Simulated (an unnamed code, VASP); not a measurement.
InSe in VASP and in the unnamed code

INCAR

```
SYSTEM = InSe
PREC = Accurate
ENCUT = 520
EDIFF = 1E-6
ISMEAR = -1
SIGMA = 0.01
LREAL = .FALSE.
LASPH = .TRUE.
NELM = 80
ALGO = Normal
ISIF = 2
LWAVE = .FALSE.
LCHARG = .FALSE.
GGA = PE
NBANDS = 27
```

File KPOINTS:

```
Automatic mesh
0
G
  7 7 7
  0 0 0
```

File POSCAR:

```
InSe
1.0
    1.9999996503      1.1547003365      8.3998367000
   -1.9999996503      1.1547003365      8.3998367000
    0.0000000000     -2.3094006730      8.3998367000
In Se
2 2
Direct
    0.0000000000      0.0000000000      0.0000000000
    0.1122000000      0.1122000000      0.1122000000
    0.6155000000      0.6155000000      0.6155000000
    0.8300000000      0.8300000000      0.8300000000
```

Input for the unnamed code:

```yaml
crystal:
  lattice:
    - [1.9999996503, 1.1547003365, 8.3998367]
    - [-1.9999996503, 1.1547003365, 8.3998367]
    - [0.0, -2.309400673, 8.3998367]
  atoms:
    - { symbol: In, position: [0.0, 0.0, 0.0] }
    - { symbol: In, position: [0.1122, 0.1122, 0.1122] }
    - { symbol: Se, position: [0.6155, 0.6155, 0.6155] }
    - { symbol: Se, position: [0.83, 0.83, 0.83] }
kpoints:
  mp_grid: { grid: [7, 7, 7] }
  band_path:
    path:
      - [0.0, 0.0, 0.0]
      - [-0.5, -0.5, -0.5]
      - [-0.5, -0.1792647837, -0.8207352163]
      - [-0.1792647837, 0.1792647837, -0.5]
      - [0.0, 0.0, -0.5]
      - [0.0, 0.0, 0.0]
      - [0.0, 0.3396323919, -0.3396323919]
      - [-0.3396323919, 0.0, -0.6603676081]
      - [-0.5, 0.0, -0.5]
    npoints: 5
scf:
  occupations: { method: fermi_dirac, width: 0.01 }
hamiltonian:
  xc: pbe
  pseudopotentials: { kind: all_electron, lapw: { basis_error: 0.001 } }
output:
  forces: true
  stress: true
  eigenvalues: true
```

Change from the starting cell: zz strain of +1 %.

Alike in both runs: task single point; functional PBE; k mesh 7 × 7 × 7; occupations fermi-dirac, width 0.01 eV; no spin polarisation.

```csv
,VASP,unnamed code
version,VASP 6.6.1,unnamed code
potentials or method,"VASP PAW PBE potentials, release 64 (In_d, Se), cutoff 520 eV","all-electron LAPW, scalar-relativistic"
```

```csv
,VASP,unnamed code,unnamed code less VASP
gap on the k mesh at the Fermi level (eV),0.74,0.76,+0.013
pressure (GPa),2.4,2.4,-0.04
"traceless stress, the component that is largest in VASP (GPa)",-0.88,-0.87,+0.003
rms of the force components (eV/Å),0.120,0.113,-0.0075
```

Atom by atom the forces differ by 0.008 eV/Å (rms over components). The unnamed code ran all-electron here, and VASP with PAW potentials.

Cost of the runs:

|  | VASP | unnamed code |
| --- | --- | --- |
| wall time | not given | 167 s |
| run on | 1 core | 1 thread |
| processor | Intel Xeon 8259CL | Arm Neoverse V1 |
| launch command | `mpirun -np 1 vasp_std > vasp.out` | `dft run input.yaml --threads 1 --pin off --max-ram 4096MiB --backend cpu --events-out ev --progress --plain --runs-dir out` |

Each run was timed once on a shared host, so it is rough. A time includes anything else that the run computed. The unnamed code was a development build. These times show the scale of the cost.
